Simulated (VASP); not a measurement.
# TiC (Fm-3m) in VASP: notebook

The runs below take TiC through single point, with PBEsol.

Program: VASP 6.6.1. These are calculated values, not measurements. Logs are shortened: lines on timing, memory, paths and dates and some standing lists are left out, and cuts for length are marked.

## 1. The cell of the first run

It takes space group Fm-3m (No. 225, cubic). Conventional cell: a = 4.293 Å, b = 4.293 Å, c = 4.293 Å, α = 90.00°, β = 90.00°, γ = 90.00°. Ti (site symmetry m-3m) has 6 C at 2.15 Å within 2.8 Å. Within 2.8 Å of C (site symmetry m-3m) lie 6 Ti at 2.15 Å.

## 2. Single point, PBEsol

Contents of INCAR:

```
PREC     = Accurate       # precision mode
ENCUT    = 600            # plane-wave cutoff, eV
EDIFF    = 1E-6           # SCF threshold, eV
ISMEAR   = 0              # smearing method
SIGMA    = 0.1            # smearing width, eV
LREAL    = False          # projectors in reciprocal space
LASPH    = True           # aspherical terms in the spheres
NELM     = 120            # most SCF steps
ALGO     = Normal         # electronic algorithm
ISIF     = 2              # what is computed and relaxed
LWAVE    = False          # write WAVECAR
LCHARG   = False          # write CHGCAR
GGA      = PS             # functional
NBANDS   = 15             # bands
GGA_COMPAT= False
```

Contents of KPOINTS:

```
regular mesh
0
Gamma
  16 16 16
```

Contents of POSCAR:

```
TiC
1.0
    0.0000000000      2.1464557872      2.1464557872
    2.1464557872      0.0000000000      2.1464557872
    2.1464557872      2.1464557872      0.0000000000
Ti C
1 1
Direct
    0.0000000000      0.0000000000      0.0000000000
    0.5000000000      0.5000000000      0.5000000000
```

Potentials or basis: VASP PAW PBE potentials, release 64 (Ti_sv, C).

Command:

```
> cat potpaw_PBE.64/Ti_sv/POTCAR potpaw_PBE.64/C/POTCAR > POTCAR
> mpirun -np 1 vasp_std > vasp.out
```

OUTCAR:

```text
PREC = Accurate
   ENCUT = 600
   EDIFF = 1E-6
   ISMEAR = 0
   LREAL = False
   LASPH = True
   NELM = 120
   ISIF = 2
   GGA = PS

 ion  position               nearest neighbor table
   1  0.000  0.000  0.000-   2 2.15   2 2.15   2 2.15   2 2.15   2 2.15   2 2.15
   2  0.500  0.500  0.500-   1 2.15   1 2.15   1 2.15   1 2.15   1 2.15   1 2.15

  LATTYP: Found a face centered cubic cell.
 ALAT       =     4.2929115744

  Lattice vectors:

 A1 = (   0.0000000000,   2.1464557872,   2.1464557872)
 A2 = (   2.1464557872,   0.0000000000,   2.1464557872)
 A3 = (   2.1464557872,   2.1464557872,   0.0000000000)

Analysis of symmetry for initial positions (statically):
=====================================================================
 Subroutine PRICEL returns:
 Original cell was already a primitive cell.

 Routine SETGRP: Setting up the symmetry group for a
 face centered cubic supercell.

 Subroutine GETGRP returns: Found 48 space group operations
 (whereof 48 operations were pure point group operations)
 out of a pool of 48 trial point group operations.

The static configuration has the point symmetry O_h .

Analysis of symmetry for dynamics (positions and initial velocities):
=====================================================================
 Subroutine PRICEL returns:
 Original cell was already a primitive cell.

 Routine SETGRP: Setting up the symmetry group for a
 face centered cubic supercell.

 Subroutine GETGRP returns: Found 48 space group operations
 (whereof 48 operations were pure point group operations)
 out of a pool of 48 trial point group operations.

The dynamic configuration has the point symmetry O_h .

 Subroutine INISYM returns: Found 48 space group operations
 (whereof 48 operations are pure point group operations),
 and found     1 'primitive' translations

----------------------------------------------------------------------------------------

                                     Primitive cell

  volume of cell :      19.7786

  direct lattice vectors                    reciprocal lattice vectors
     0.000000000  2.146455787  2.146455787    -0.232942138  0.232942138  0.232942138
     2.146455787  0.000000000  2.146455787     0.232942138 -0.232942138  0.232942138
     2.146455787  2.146455787  0.000000000     0.232942138  0.232942138 -0.232942138

  length of vectors
     3.035546885  3.035546885  3.035546885     0.403467618  0.403467618  0.403467618

  position of ions in fractional coordinates (direct lattice)
     0.000000000  0.000000000  0.000000000
     0.500000000  0.500000000  0.500000000

  ion indices of the primitive-cell ions
   primitive index   ion index
                 1           1
                 2           2

----------------------------------------------------------------------------------------

 KPOINTS: regular mesh

Automatic generation of k-mesh.
 Grid dimensions read from file:
 generate k-points for:   16   16   16

 Generating k-lattice:

  Cartesian coordinates                     Fractional coordinates (reciprocal lattice)
    -0.014558884  0.014558884  0.014558884     0.062500000  0.000000000  0.000000000
     0.014558884 -0.014558884  0.014558884     0.000000000  0.062500000  0.000000000
     0.014558884  0.014558884 -0.014558884     0.000000000  0.000000000  0.062500000

  Length of vectors
     0.025216726  0.025216726  0.025216726

  Shift w.r.t. Gamma in fractional coordinates (k-lattice)
     0.000000000  0.000000000  0.000000000

 Subroutine IBZKPT returns following result:
 ===========================================

 Found    145 irreducible k-points:

 Following reciprocal coordinates:
            Coordinates               Weight
  0.000000  0.000000  0.000000      1.000000
  0.062500  0.000000  0.000000      8.000000
  0.125000  0.000000  0.000000      8.000000
  0.187500  0.000000  0.000000      8.000000
  0.250000  0.000000  0.000000      8.000000
  0.312500  0.000000  0.000000      8.000000
[... 16 lines left out ...]
 -0.125000  0.062500  0.000000     24.000000
 -0.062500  0.062500  0.000000     12.000000
 [... further k-points ...]
   k-points           NKPTS =    145   k-points in BZ     NKDIM =    145   number of bands    NBANDS=     15
   number of dos      NEDOS =    301   number of ions     NIONS =      2
   total plane-waves  NPLWV =  13824
   dimension x,y,z NGX =    24 NGY =   24 NGZ =   24
   dimension x,y,z NGXF=    48 NGYF=   48 NGZF=   48
   ions per type =               1   1
   NGX,Y,Z   is equivalent  to a cutoff of  13.14, 13.14, 13.14 a.u.
   NGXF,Y,Z  is equivalent  to a cutoff of  26.29, 26.29, 26.29 a.u.
 SYSTEM =  unknown system
   PREC   = accura    normal or accurate (medium, high low for compatibility)
   ISTART =      0    job   : 0-new  1-cont  2-samecut
   ICHARG =      2    charge: 1-file 2-atom 10-const
   ISPIN  =      1    spin polarized calculation?
   LNONCOLLINEAR =      F non collinear calculations
   LSORBIT =      F    spin-orbit coupling
   LASPH  =      T    aspherical Exc in radial PAW
   ENCUT  =  600.0 eV  44.10 Ry    6.64 a.u.   6.06  6.06  6.06*2*pi/ulx,y,z
   NELM   =    120;   NELMIN=  2; NELMDL= -5     # of ELM steps
   EDIFF  = 0.1E-05   stopping-criterion for ELM
   LREAL  =      F    real-space projection
   EDIFFG = 0.1E-04   stopping-criterion for IOM
   NSW    =      0    number of steps for IOM
   IBRION =     -1    ionic relax: 0-MD 1-quasi-New 2-CG
   NFREE  =      0    steps in history (QN), initial steepest desc. (CG)
   ISIF   =      2    stress and relaxation
   ISYM   =      2    0-nonsym 1-usesym 2-fastsym
   POTIM  = 0.5000    time-step for ionic-motion
   TEBEG  =    0.0;   TEEND  =   0.0 temperature during run
   PSTRESS=    0.0 pullay stress
   NELECT =      16.0000    total number of electrons
   NUPDOWN=      -1.0000    fix difference up-down
   EMIN   =  10.00;   EMAX   =-10.00  energy-range for DOS
   EFERMI =   0.00;   METHOD = LEGACY
   ISMEAR =     0;   SIGMA  =   0.10  broadening in eV -4-tet -1-fermi 0-gaus
   EFERMI_NEDOS =   21; number of points for ismear=-14 and -15
   IALGO  =     38    algorithm
   IMIX   =      4    mixing-type and parameters
     AMIX     =   0.40;   BMIX     =  1.00
     AMIX_MAG =   1.60;   BMIX_MAG =  1.00
  volume/ion in A,a.u.               =       9.89        66.74
  Fermi-wavevector in a.u.,A,eV,Ry     =   1.525397  2.882582 31.658525  2.326836
  Thomas-Fermi vector in A             =   2.633573
   LORBIT       =      0    0 simple, 1 ext, 2 COOP (PROOUT), +10 PAW based schemes
   GGA     = PS    functional components
   LHFCALC =     F    Hartree Fock is set to
   AEXX    =    0.0000 exact exchange contribution
   IVDW    =     0    specifies the selected vdW correction
   LEPSILON=     F    determine dielectric tensor
   LRPA    =     F    only Hartree local field effects (RPA)
 non-spin polarized calculation
 Gauss-broadening in eV      SIGMA  =   0.10
  energy-cutoff  :      600.00
  volume of cell :       19.78
 maximum number of plane-waves:       684
   NGX = 13   NGY = 13   NGZ = 13

 number of electron      16.0000003 magnetization

 Free energy of the ion-electron system (eV)
  ---------------------------------------------------
  ext. energy  EPLUGINS =         0.00000000
  ---------------------------------------------------
  free energy    TOTEN  =       -19.80274002 eV

  energy without entropy =      -19.80079238  energy(sigma->0) =      -19.80176620

 E-fermi :   9.6075     XC(G=0): -12.9996

 val. band max:        9.5970108731   @ k =   0.1250   0.1250   0.0000
 cond. band min:       9.6087737135   @ k =   0.1250   0.0625   0.0000
 fundamental gap:      0.0117628403
 Fermi energy:         9.6075310385

 k-point     1 :       0.0000    0.0000    0.0000
  band No.  band energies     occupation
      1     -46.6329      2.00000
      2     -22.7452      2.00000
      3     -22.7452      2.00000
      4     -22.7452      2.00000
      5      -2.8732      2.00000
      6      10.2915      0.00000
      7      10.2915      0.00000
      8      10.2915      0.00000
      9      11.3568      0.00000
     10      11.3568      0.00000
     11      11.3568      0.00000
     12      11.4022      0.00000
     13      11.4022      0.00000
     14      20.4942      0.00000
     15      23.6525      0.00000

 k-point     2 :       0.0625    0.0000    0.0000
  band No.  band energies     occupation
      1     -46.6298      2.00000
      2     -22.7675      2.00000
      3     -22.7473      2.00000
      4     -22.7473      2.00000
      5      -2.7810      2.00000
      6       9.8448      0.00079
      7      10.0977      0.00000
      8      10.0977      0.00000
      9      10.6686      0.00000
     10      10.6686      0.00000
     11      11.5978      0.00000
     12      12.4198      0.00000
     13      12.4198      0.00000
     14      20.6517      0.00000
     15      23.7089      0.00000

 k-point     3 :       0.1250    0.0000    0.0000
  band No.  band energies     occupation
      1     -46.6206      2.00000
      2     -22.8303      2.00000
      3     -22.7531      2.00000
      4     -22.7531      2.00000
      5      -2.5103      2.00000
      6       8.9545      2.00000
      7       9.3235      1.99994
      8       9.3235      1.99994
      9      10.7370      0.00000
     10      10.7370      0.00000
     11      11.9374      0.00000
     12      13.5199      0.00000
     13      13.5199      0.00000
     14      21.0299      0.00000
     15      23.7857      0.00000

 k-point     4 :       0.1875    0.0000    0.0000
  band No.  band energies     occupation
      1     -46.6070      2.00000
      2     -22.9233      2.00000
      3     -22.7618      2.00000
      4     -22.7618      2.00000
      5      -2.0781      2.00000
      6       7.9108      2.00000
      7       8.5421      2.00000
      8       8.5421      2.00000
      9      11.0327      0.00000
     10      11.0327      0.00000
     11      12.2358      0.00000
     12      14.6217      0.00000
     13      14.6217      0.00000
     14      21.3000      0.00000
     15      23.8470      0.00000
[... 307 lines left out ...]
 k-point    22 :      -0.1875    0.0625    0.0000
  band No.  band energies     occupation
      1     -46.5995      2.00000
      2     -22.9622      2.00000
      3     -22.7872      2.00000
      4     -22.7576      2.00000
      5      -1.8369      2.00000
      6       7.4414      2.00000
      7       8.1037      2.00000
      8       8.3620      2.00000
      9      10.9437      0.00000
     10      11.4696      0.00000
     11      12.5097      0.00000
     12      14.3733      0.00000
     13      15.5849      0.00000
     14      21.4097      0.00000
     15      23.8680      0.00000

 k-point    23 :      -0.1250    0.0625    0.0000
  band No.  band energies     occupation
      1     -46.6140      2.00000
      2     -22.8669      2.00000
      3     -22.7738      2.00000
      4     -22.7501      2.00000
      5      -2.3087      2.00000
      6       8.4674      2.00000
      7       8.8028      2.00000
      8       8.9941      2.00000
      9      10.6149      0.00000
     10      11.2052      0.00000
     11      12.2576      0.00000
     12      13.3687      0.00000
     13      14.5224      0.00000
     14      21.2827      0.00000
     15      23.8008      0.00000

 k-point    24 :      -0.0625    0.0625    0.0000
  band No.  band energies     occupation
      1     -46.6246      2.00000
      2     -22.7981      2.00000
      3     -22.7598      2.00000
      4     -22.7465      2.00000
      5      -2.6302      2.00000
      6       9.3878      1.99812
      7       9.5601      1.49790
      8       9.5937      1.15469
      9      10.4075      0.00000
     10      11.0328      0.00000
     11      11.9556      0.00000
     12      12.5520      0.00000
     13      13.4406      0.00000
     14      20.8932      0.00000
     15      23.7737      0.00000

 [... further k-points ...]

------------------------ aborting loop because EDIFF is reached ----------------------------------------

  FORCE on cell =-STRESS in cart. coord.  units (eV):
  Direction    XX          YY          ZZ          XY          YZ          ZX
  --------------------------------------------------------------------------------------
  -------------------------------------------------------------------------------------
  Total        0.0295871      0.0295871      0.0295871     -0.0000000     -0.0000000      0.0000000
  in kB        2.3967197      2.3967197      2.3967197     -0.0000000     -0.0000000      0.0000000
  external PRESSURE =       2.3967197 kB  Pullay stress =       0.0000000 kB

 VOLUME and BASIS-vectors are now :
 -----------------------------------------------------------------------------
  energy-cutoff  :      600.00
  volume of cell :       19.78
      direct lattice vectors                 reciprocal lattice vectors
     0.000000000  2.146455787  2.146455787    -0.232942138  0.232942138  0.232942138
     2.146455787  0.000000000  2.146455787     0.232942138 -0.232942138  0.232942138
     2.146455787  2.146455787  0.000000000     0.232942138  0.232942138 -0.232942138

 POSITION                                       TOTAL-FORCE (eV/Angst)
 -----------------------------------------------------------------------------------
      0.00000      0.00000      0.00000         0.000000      0.000000      0.000000
      2.14646      2.14646      2.14646        -0.000000     -0.000000     -0.000000
 -----------------------------------------------------------------------------------
    total drift:                                0.000000     -0.000000     -0.000000

  FREE ENERGIE OF THE ION-ELECTRON SYSTEM (eV)
  ---------------------------------------------------
  free  energy   TOTEN  =       -19.8027400218 eV

  energy  without entropy=      -19.8007923775  energy(sigma->0) =      -19.80176620
```

Wall time 28 s (1 thread of Intel Xeon 8481C, shared host); peak memory 0.18 GiB.

Results:

```
Free energy            : -19.8027 eV
Pressure               : 0.2 GPa
Band gap on the k mesh : zero (bands 8 and 9 overlap by 1.09 eV)
```

Caveat: the PAW data sets were made with another functional, which shifts forces and pressure a little.

## 3. Single point, PBEsol

This run uses another cell than the first one, of 9.94 Å³/atom.

Contents of INCAR:

```
PREC = Accurate ; ENCUT = 600
EDIFF = 1E-6 ; ISMEAR = 0
SIGMA = 0.1 ; LREAL = F
LASPH = T ; NELM = 120
ALGO = Normal ; ISIF = 2
LWAVE = F ; LCHARG = T
GGA = PS ; LELF = T
LVHAR = T ; NBANDS = 15
GGA_COMPAT = F
```

Contents of KPOINTS:

```
regular mesh
0
Gamma
  8 8 8
```

Contents of POSCAR:

```
TiC
1.0
    0.0000000000      2.1500000000      2.1500000000
    2.1500000000      0.0000000000      2.1500000000
    2.1500000000      2.1500000000      0.0000000000
Ti C
1 1
Direct
    0.0000000000      0.0000000000      0.0000000000
    0.5000000000      0.5000000000      0.5000000000
```

Potentials or basis: VASP PAW PBE potentials, release 64 (Ti_sv, C).

Command:

```
> cat potpaw_PBE.64/Ti_sv/POTCAR potpaw_PBE.64/C/POTCAR > POTCAR
> mpirun -np 1 vasp_std > vasp.out
```

Wall time 5.8 s (1 thread of Intel Xeon 8481C, shared host); peak memory 0.14 GiB.

The run converged. Its results:

```
Free energy            : -19.8006 eV
Pressure               : -1.1 GPa
Band gap on the k mesh : zero (bands 8 and 9 overlap by 1.08 eV)
```

Levels at points of the mesh, in eV from the Fermi level:
```csv
k point,band 6,band 7,band 8,band 9,band 10,band 11
"(0.00, 0.00, 0.00)",0.71,0.71,0.71,1.78,1.78,1.78
"(0.50, 0.00, 0.00)",-5.93,-2.92,-2.92,3.05,3.05,4.28
"(0.50, 0.50, 0.00)",-3.41,-1.69,0.04,0.04,2.86,3.67
```

Caveat: the PAW data sets were made with another functional, which shifts forces and pressure a little.

The gap in the log of VASP goes by the Fermi energy; the results here count the filled bands.